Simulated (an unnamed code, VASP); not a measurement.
BN: VASP beside the unnamed code

Contents of INCAR:

```
PREC = Accurate
ENCUT = 520
EDIFF = 1E-7
ISMEAR = 0
SIGMA = 0.05
LREAL = False
LASPH = True
NELM = 60
ALGO = Normal
ISIF = 2
LWAVE = False
LCHARG = True
GGA = PE
LELF = True
LVHAR = True
NBANDS = 36
```

The input KPOINTS:

```
regular mesh
0
Gamma
  10 10 2
```

File POSCAR:

```
BN
1.0
    1.8123485118     -1.8123485118      0.0000000000
    1.8123485118      0.0000000000     -1.8123485118
    8.9814448550      8.9814448550      8.9814448550
B N
6 6
Direct
    1.0000000000      0.0000000000      0.3194708881
    0.3333333333      0.3333333333      0.1849455015
    0.6666666667      0.6666666667      0.4539962747
    1.0000000000      1.0000000000      0.7230470478
    0.3333333333      0.3333333333      0.5885216612
    0.6666666667      0.6666666667      0.0504201149
    0.6666666667      0.6666666667      0.3531022347
    0.0000000000      0.0000000000      0.2185768481
    0.3333333333      0.3333333333      0.4876276213
    0.6666666667      0.6666666667      0.7566783945
    0.0000000000      0.0000000000      0.6221530079
    0.3333333333      0.3333333333      0.0840514615
```

Input for the unnamed code:

```yaml
crystal:
  lattice:
    - [1.8123485118, -1.8123485118, 0.0]
    - [1.8123485118, 0.0, -1.8123485118]
    - [8.981444855, 8.981444855, 8.981444855]
  atoms:
    - { symbol: B, position: [1.0, 0.0, 0.3194708881] }
    - { symbol: B, position: [0.3333333333, 0.3333333333, 0.1849455015] }
    - { symbol: B, position: [0.6666666667, 0.6666666667, 0.4539962747] }
    - { symbol: B, position: [1.0, 1.0, 0.7230470478] }
    - { symbol: B, position: [0.3333333333, 0.3333333333, 0.5885216612] }
    - { symbol: B, position: [0.6666666667, 0.6666666667, 0.0504201149] }
    - { symbol: "N", position: [0.6666666667, 0.6666666667, 0.3531022347] }
    - { symbol: "N", position: [0.0, 0.0, 0.2185768481] }
    - { symbol: "N", position: [0.3333333333, 0.3333333333, 0.4876276213] }
    - { symbol: "N", position: [0.6666666667, 0.6666666667, 0.7566783945] }
    - { symbol: "N", position: [0.0, 0.0, 0.6221530079] }
    - { symbol: "N", position: [0.3333333333, 0.3333333333, 0.0840514615] }
basis:
  ecutwfc: 420
kpoints:
  mp_grid: { grid: [10, 10, 2] }
hamiltonian:
  xc: pbe
scf:
  occupations: { method: gaussian, width: 0.05 }
output:
  forces: true
  stress: true
  eigenvalues: true
```

Alike in both runs: task single point; functional PBE; k mesh 10 × 10 × 2; occupations gaussian, width 0.05 eV; no spin polarisation.

```csv
,VASP,unnamed code
version,VASP 6.6.1,unnamed code
potentials or method,"VASP PAW PBE potentials, release 64 (B, N)","scalar-relativistic, plane waves, PAW"
plane-wave cutoff (eV),520,420
valence electrons in the cell,48,48
```

```csv
,VASP,unnamed code,unnamed code less VASP
gap on the k mesh at the Fermi level (eV),none,none,-
pressure (GPa),-2.7,-2.9,-0.17
"traceless stress, the component that is largest in VASP (GPa)",1.19,1.23,+0.042
rms of the force components (eV/Å),0.844,0.840,-0.0039
```

Atom by atom the forces differ by 0.006 eV/Å (rms over components). A gap of «none» marks a metal or a gap that the smearing closes.

How long it took:

|  | VASP | unnamed code |
| --- | --- | --- |
| wall time | not given | 7 s |
| run on | 1 core | 2 threads |
| processor | Intel Xeon Platinum 8559C (Emerald Rapids) | Intel Xeon Platinum 8488C (Sapphire Rapids) |
| launch command | `mpirun -np 1 vasp_std > vasp.out` | `dft run input.yaml --threads 2 --pin off --max-ram 5120MiB --backend cpu --events-out ev --progress --plain --runs-dir out` |

Each run was timed once on a shared host, so it is rough. A time includes anything else that the run computed. The unnamed code was a development build.
